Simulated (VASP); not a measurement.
# Si11GeN15 (a cell with a defect) in VASP: further runs

The runs below take Si11GeN15 (a cell with a defect) through single point, with PBE.

Everything below comes from runs of VASP 6.6.1. Logs are shortened: lines on timing, memory, paths and dates and some standing lists are left out, and cuts for length are marked.

## 1. The cell of the first run

The cell holds a defect, 27 atoms: a = 7.663 Å, b = 7.663 Å, c = 5.852 Å, α = 90.00°, β = 90.00°, γ = 120.00°.

## 2. Single point, PBE

INCAR

```
PREC = Accurate ; ENCUT = 520
EDIFF = 1E-6 ; ISMEAR = -1
SIGMA = 0.01 ; LREAL = F
LASPH = T ; NELM = 120
ALGO = Normal ; ISIF = 2
LWAVE = F ; LCHARG = F
GGA = PE ; NELECT = 130.0
NBANDS = 86 ; GGA_COMPAT = F
```

KPOINTS

```
regular mesh
0
Gamma
  1 1 1
```

POSCAR

```
Si11GeN15
1.0
    7.6633883300      0.0000000000      0.0000000000
   -3.8316941700      6.6366889800      0.0000000000
    0.0000000000      0.0000000000      5.8522780000
Si N Ge
11 15 1
Direct
    0.2193795906      0.8088402154      0.3611614081
    0.4118586800      0.2231521387      0.1257720050
    0.8069817004      0.5838066750      0.1257311167
    0.1832831011      0.4100283243      0.3643952447
    0.5926807933      0.7777825577      0.3636812759
    0.7762156083      0.1889661257      0.1257473148
    0.2193939340      0.8088619847      0.8903212216
    0.9182258858      0.7278138789      0.6257376861
    0.1832346170      0.4100056508      0.8870951784
    0.5926894701      0.7777952992      0.8877845403
    0.8130803856      0.0818496316      0.6257351828
    0.3343228702      0.6673013499      0.3884536885
    0.6642301990      0.3302673201      0.1256334933
    0.9579161970      0.6606727973      0.3664005560
    0.3038956094      0.9616383193      0.1257577415
    0.6570065670      0.6939980663      0.1257268351
    0.3399663886      0.3073026807      0.3593757216
    0.0357825110      0.3473164707      0.1257656070
    0.7045701129      0.0389843910      0.3671717179
    0.3343212716      0.6672918230      0.8630389698
    0.9579396733      0.6606920992      0.8850745703
    0.2052161233      0.9198047334      0.6257283289
    0.7274406366      0.7916529595      0.6257252276
    0.3396618884      0.3070352021      0.8922055350
    0.0611703191      0.2818149957      0.6257201999
    0.7046327280      0.0389873603      0.8843219463
    0.2794535875      0.1859796373      0.6257255049
```

Potentials or basis: VASP PAW PBE potentials, release 64 (Si, N, Ge_d).

Launch:

```bash
$ cat potpaw_PBE.64/Si/POTCAR potpaw_PBE.64/N/POTCAR potpaw_PBE.64/Ge_d/POTCAR > POTCAR
$ mpirun -np 1 vasp_gam > vasp.out
```

OUTCAR:

```text
PREC = Accurate
   ENCUT = 520
   EDIFF = 1E-6
   ISMEAR = -1
   LREAL = F
   LASPH = T
   NELM = 120
   ISIF = 2
   GGA = PE
   NELECT = 130.0

 ion  position               nearest neighbor table
   1  0.219  0.809  0.361-  15 1.71  12 1.71  14 1.74  22 1.80   8 2.58   7 2.76   4 2.93   5 2.99
                             3 3.07   2 3.08   7 3.10
   2  0.412  0.223  0.126-  13 1.68  24 1.72  17 1.72  15 1.74   3 2.90   6 2.93   1 3.08   7 3.08
                             4 3.09   9 3.10
   3  0.807  0.584  0.126-  13 1.69  14 1.73  21 1.73  16 1.73   2 2.90   6 2.92   5 3.05  10 3.05
                             1 3.07   7 3.07   8 3.09   8 3.09
   4  0.183  0.410  0.364-  18 1.71  12 1.72  17 1.73  25 1.81  27 2.66   9 2.79   1 2.93   5 2.99
                             6 3.04   9 3.06  11 3.09   2 3.09
   5  0.593  0.778  0.364-  16 1.71  12 1.73  19 1.74  23 1.82  11 2.59  10 2.79   1 2.99   4 2.99
                             3 3.05  10 3.07   6 3.07   8 3.11
   6  0.776  0.189  0.126-  13 1.68  19 1.73  26 1.73  18 1.74   3 2.92   2 2.93   9 3.04   4 3.04
                             5 3.07  10 3.07  11 3.09  11 3.09
   7  0.219  0.809  0.890-  15 1.71  20 1.71  21 1.74  22 1.80   8 2.58   1 2.76   9 2.93  10 2.99
                             3 3.07   2 3.08   1 3.10
   8  0.918  0.728  0.626-  14 1.68  21 1.68  23 1.76  22 1.94   1 2.58   7 2.58   3 3.09   3 3.09
                            10 3.11   5 3.11
   9  0.183  0.410  0.887-  18 1.71  20 1.72  24 1.73  25 1.81  27 2.66   4 2.79   7 2.93  10 2.99
[... 5 lines left out ...]
  12  0.334  0.667  0.388-   1 1.71   4 1.72   5 1.73
  13  0.664  0.330  0.126-   2 1.68   6 1.68   3 1.69
  14  0.958  0.661  0.366-   8 1.68   3 1.73   1 1.74
  15  0.304  0.962  0.126-   1 1.71   7 1.71   2 1.74
  16  0.657  0.694  0.126-  10 1.71   5 1.71   3 1.73
  17  0.340  0.307  0.359-   2 1.72   4 1.73  27 1.75
  18  0.036  0.347  0.126-   4 1.71   9 1.71   6 1.74
  19  0.705  0.039  0.367-  11 1.68   6 1.73   5 1.74
  20  0.334  0.667  0.863-   7 1.71   9 1.72  10 1.73
  21  0.958  0.661  0.885-   8 1.68   3 1.73   7 1.74
  22  0.205  0.920  0.626-   1 1.80   7 1.80  27 1.82   8 1.94
  23  0.727  0.792  0.626-   8 1.76   5 1.82  10 1.82  11 1.98
  24  0.340  0.307  0.892-   2 1.72   9 1.73  27 1.75
  25  0.061  0.282  0.626-  11 1.75   4 1.81   9 1.81  27 2.14
  26  0.705  0.039  0.884-  11 1.68   6 1.73  10 1.74
  27  0.279  0.186  0.626-  24 1.75  17 1.75  22 1.82  25 2.14   4 2.66   9 2.66

  LATTYP: Found a hexagonal cell.
 ALAT       =     7.6633883300
 C/A-ratio  =     0.7636671597

  Lattice vectors:

 A1 = (   7.6633883300,   0.0000000000,   0.0000000000)
 A2 = (  -3.8316941700,   6.6366889800,   0.0000000000)
 A3 = (   0.0000000000,   0.0000000000,   5.8522780000)

Analysis of symmetry for initial positions (statically):
=====================================================================
 Subroutine PRICEL returns:
[... 160 lines left out ...]
   NELECT =     130.0000    total number of electrons
   NUPDOWN=      -1.0000    fix difference up-down
   EMIN   =  10.00;   EMAX   =-10.00  energy-range for DOS
   EFERMI =   0.00;   METHOD = LEGACY
   ISMEAR =    -1;   SIGMA  =   0.01  broadening in eV -4-tet -1-fermi 0-gaus
   EFERMI_NEDOS =   21; number of points for ismear=-14 and -15
   IALGO  =     38    algorithm
   IMIX   =      4    mixing-type and parameters
     AMIX     =   0.40;   BMIX     =  1.00
     AMIX_MAG =   1.60;   BMIX_MAG =  1.00
  volume/ion in A,a.u.               =      11.02        74.39
  Fermi-wavevector in a.u.,A,eV,Ry     =   1.242101  2.347230 20.991267  1.542815
  Thomas-Fermi vector in A             =   2.376470
   LORBIT       =      0    0 simple, 1 ext, 2 COOP (PROOUT), +10 PAW based schemes
   GGA     = PE    functional components
   LHFCALC =     F    Hartree Fock is set to
   AEXX    =    0.0000 exact exchange contribution
   IVDW    =     0    specifies the selected vdW correction
   LEPSILON=     F    determine dielectric tensor
   LRPA    =     F    only Hartree local field effects (RPA)
 non-spin polarized calculation
  energy-cutoff  :      520.00
  volume of cell :      297.64
 maximum number of plane-waves:      3980
 NGX is ok and might be reduce to    60
   NGX = 29   NGY = 29   NGZ = 21

 number of electron     129.9999998 magnetization

 Free energy of the ion-electron system (eV)
  ---------------------------------------------------
  ext. energy  EPLUGINS =         0.00000000
  ---------------------------------------------------
  free energy    TOTEN  =      -231.49709458 eV

  energy without entropy =     -231.49709458  energy(sigma->0) =     -231.49709458

 E-fermi :   6.1540     XC(G=0): -10.3375

 val. band max:        5.9110460096   @ k =   0.0000   0.0000   0.0000
 cond. band min:       9.3611554683   @ k =   0.0000   0.0000   0.0000
 fundamental gap:      3.4501094588
 Fermi energy:         6.1539584044

 k-point     1 :       0.0000    0.0000    0.0000
  band No.  band energies     occupation
      1     -18.7503      2.00000
      2     -18.6623      2.00000
      3     -18.5609      2.00000
      4     -18.5494      2.00000
      5     -18.5247      2.00000
      6     -12.2355      2.00000
[... 69 lines left out ...]
     76      12.4114      0.00000
     77      12.4499      0.00000
 [bands above 77 left out]

------------------------ aborting loop because EDIFF is reached ----------------------------------------

  FORCE on cell =-STRESS in cart. coord.  units (eV):
  Direction    XX          YY          ZZ          XY          YZ          ZX
  --------------------------------------------------------------------------------------
  -------------------------------------------------------------------------------------
  Total      -23.1687088    -20.0749378      4.0752709     -2.7548960     -0.0090365     -0.0038788
  in kB     -124.7139879   -108.0606421     21.9366256    -14.8292278     -0.0486420     -0.0208791
  external PRESSURE =     -70.2793348 kB  Pullay stress =       0.0000000 kB

 VOLUME and BASIS-vectors are now :
 -----------------------------------------------------------------------------
  energy-cutoff  :      520.00
  volume of cell :      297.64
      direct lattice vectors                 reciprocal lattice vectors
     7.663388330  0.000000000  0.000000000     0.130490582  0.075338772  0.000000000
    -3.831694170  6.636688980  0.000000000     0.000000000  0.150677545  0.000000000
     0.000000000  0.000000000  5.852278000     0.000000000  0.000000000  0.170873632

 POSITION                                       TOTAL-FORCE (eV/Angst)
 -----------------------------------------------------------------------------------
     -1.41804      5.36802      2.11362        -0.007252      0.000227      0.010389
      2.30118      1.48099      0.73605        -0.007647      0.004410     -0.002145
      3.94725      3.87454      0.73581         0.011509      0.003447     -0.000645
     -0.16653      2.72123      2.13254         0.010513     -0.003574     -0.001043
      1.56172      5.16190      2.12836         0.002161     -0.005741      0.005377
      5.22438      1.25411      0.73591        -0.003552      0.002389     -0.000417
[... 19 lines left out ...]
      5.25049      0.25875      5.17530         0.006519      0.016617      0.012655
      1.42894      1.23429      3.66192         0.032454      0.027124      0.002190
 -----------------------------------------------------------------------------------
    total drift:                               -0.000126     -0.000094      0.000284

  FREE ENERGIE OF THE ION-ELECTRON SYSTEM (eV)
  ---------------------------------------------------
  free  energy   TOTEN  =      -231.4970945754 eV

  energy  without entropy=     -231.4970945754  energy(sigma->0) =     -231.49709458
```

stdout:

```text
POSCAR found type information on POSCAR SiN Ge
 POSCAR found :  3 types and      27 ions
 scaLAPACK will be used
 -----------------------------------------------------------------------------
|                                                                             |
|                                                                             |
|     You have a (more or less) 'large supercell' and for larger cells it     |
|     might be more efficient to use real-space projection operators.         |
|     Therefore, try LREAL= Auto in the INCAR file.                           |
|     Mind: For very accurate calculation, you might also keep the            |
|     reciprocal projection scheme (i.e. LREAL=.FALSE.).                      |
|                                                                             |
 -----------------------------------------------------------------------------

 LDA part: xc-table for (Slater+PW92), standard interpolation
 POSCAR, INCAR and KPOINTS ok, starting setup
 FFT: planning ... GRIDC
 FFT: planning ... GRID_SOFT
 FFT: planning ... GRID
 WAVECAR not read
 entering main loop
 the old and the new charge density differ
 old charge density:   133.00000 new  130.00000
    0.408E+01
```

Wall time 67 s (1 thread of Intel Xeon (Emerald Rapids), shared host); peak memory 0.37 GiB.

Results:

| Quantity | Value |
| --- | --- |
| Free energy | -231.4971 eV |
| Largest force | 0.076 eV/Å |

Forces on the atoms (eV/Å):
```
Si  -0.007  0.000  0.010
Si  -0.008  0.004 -0.002
Si   0.012  0.003 -0.001
Si   0.011 -0.004 -0.001
Si   0.002 -0.006  0.005
Si  -0.004  0.002  0.000
Si  -0.007  0.000 -0.010
Si   0.000 -0.013  0.000
Si   0.011 -0.005  0.001
Si   0.003 -0.006 -0.005
Si  -0.004  0.019 -0.001
N    0.004  0.000 -0.004
N    0.006 -0.008  0.001
N   -0.016  0.002 -0.020
N   -0.003  0.016  0.000
N    0.018 -0.003  0.000
N   -0.008 -0.049  0.058
N   -0.012 -0.012  0.001
N    0.008  0.017 -0.012
N    0.003  0.000  0.004
N   -0.017  0.002  0.021
N    0.002  0.057  0.000
N   -0.002 -0.014  0.001
N   -0.005 -0.047 -0.058
N   -0.024  0.000 -0.001
N    0.007  0.017  0.013
Ge   0.032  0.027  0.002
```

Caveat: the k points lie up to 1.07 Å⁻¹ apart, too coarse for converged energies, forces and pressures; the cell carries a net charge on a neutralising background, which shifts energy and pressure; the cell is charged against a uniform background, so pressure and absolute levels hang on convention.

## 3. Single point, PBE, collinear spin

INCAR

```
SYSTEM = Si11GeN15
ALGO = Normal
EDIFF = 1E-6
ENCUT = 520
GGA = PE
GGA_COMPAT = .False.
ISIF = 2
ISMEAR = -1
ISPIN = 2
LASPH = .True.
LCHARG = .False.
LORBIT = 11
LREAL = .False.
LWAVE = .False.
MAGMOM = 0 0 0 0 0 0 0 0.12 0 0 0 0 0 0.04 0.02 0 0 0 0.01 0 0.05 0.1 0.05 0 0 0.01 0
NBANDS = 90
NELM = 200
NUPDOWN = 1.0
PREC = Accurate
SIGMA = 0.01
```

KPOINTS

```
k-points
0
Gamma
  1 1 1
  0 0 0
```

POSCAR

```
Si11GeN15
1.0
    7.6633883300      0.0000000000      0.0000000000
   -3.8316941700      6.6366889800      0.0000000000
    0.0000000000      0.0000000000      5.8522780000
Si N Ge
11 15 1
Direct
    0.2246623097      0.8153107696      0.3742773327
    0.3941475133      0.2203360749      0.1246695731
    0.8202083850      0.5944551586      0.1246741867
    0.1800868836      0.4062985335      0.3729129067
    0.5995247893      0.7763699663      0.3777754577
    0.7725269098      0.1803102426      0.1246765789
    0.2246640061      0.8153107696      0.8750816349
    0.8266036419      0.5801127658      0.6246777750
    0.1800849302      0.4062956706      0.8764443521
    0.5995200606      0.7763675555      0.8715782128
    0.7795751714      0.1985795935      0.6246745284
    0.3385570402      0.6672821362      0.3735425761
    0.6596652981      0.3313498654      0.1246832430
    0.9612255324      0.6567668024      0.3720831444
    0.2916898055      0.9581193302      0.1246796547
    0.6850738927      0.7246294070      0.1246752119
    0.3251613136      0.2937148337      0.3658700082
    0.0333833943      0.3340323777      0.1246767498
    0.7023688996      0.0442975407      0.3820196170
    0.3385565532      0.6672816842      0.8757926401
    0.9612245599      0.6567698160      0.8772700135
    0.2686366171      0.9428859811      0.6246765789
    0.6746954824      0.6977212604      0.6246762372
    0.3251795235      0.2937324630      0.8834764856
    0.0430459854      0.3317652834      0.6246741867
    0.7023617132      0.0442993488      0.8673299525
    0.4251487942      0.2285329333      0.6246651304
```

Potentials or basis: VASP PAW PBE potentials, release 64 (Si, N, Ge_d).

Launch:

```bash
$ cat potpaw_PBE.64/Si/POTCAR potpaw_PBE.64/N/POTCAR potpaw_PBE.64/Ge_d/POTCAR > POTCAR
$ mpirun -np 1 vasp_gam > vasp.out
```

Run time: 2.2 min. Hardware: 1 thread of Intel Xeon 8481C, shared host; peak memory 0.52 GiB.

Results (log left out):

```yaml
Free_energy: -209.4484 eV
Pressure: 1.9 GPa
Largest_force: 0.028 eV/Å
Net_moment: 1.00 μB per cell
Site_moments: Si +0.00, -0.00, +0.07, +0.04 (each value once); N +0.00, +0.01, +0.02, +0.04, -0.00, +0.06 (each value once); Ge +0.21 μB
Valence_electrons_inside_the_program's_atomic_spheres: Si 1.64, 1.65, 1.63, 1.60, 1.61, 1.58, 1.57 (each value once); N 3.96, 3.91, 3.95, 3.94, 3.93, 3.89 (each value once); Ge 12.53
```

Forces on the atoms (eV/Å):
```
Si  -0.004 -0.006 -0.004
Si   0.006 -0.008  0.001
Si   0.002  0.008  0.001
Si  -0.013 -0.011  0.001
Si   0.007  0.012  0.003
Si   0.006 -0.014  0.000
Si  -0.004 -0.006  0.004
Si  -0.009  0.021  0.000
Si  -0.013 -0.011 -0.002
Si   0.008  0.013 -0.003
Si  -0.003 -0.024  0.000
N   -0.008 -0.002 -0.001
N   -0.014 -0.002  0.000
N    0.001 -0.002 -0.012
N   -0.005  0.008 -0.001
N    0.002 -0.014  0.000
N    0.019  0.000  0.019
N    0.018  0.005  0.000
N    0.004 -0.001 -0.016
N   -0.009 -0.002  0.002
N    0.002 -0.002  0.012
N    0.003  0.020  0.001
N   -0.009  0.009  0.000
N    0.019  0.000 -0.020
N    0.013  0.013  0.001
N    0.005 -0.001  0.016
Ge  -0.023 -0.005  0.001
```

Stress tensor (GPa, compression positive):
```
-0.86  2.20  0.00
 2.20 -4.11  0.00
 0.00  0.00 10.59
```

Caveat: the k points lie up to 1.07 Å⁻¹ apart, too coarse for converged energies, forces and pressures; the total moment is fixed, so each spin has its own Fermi level and the state may be an excited one.
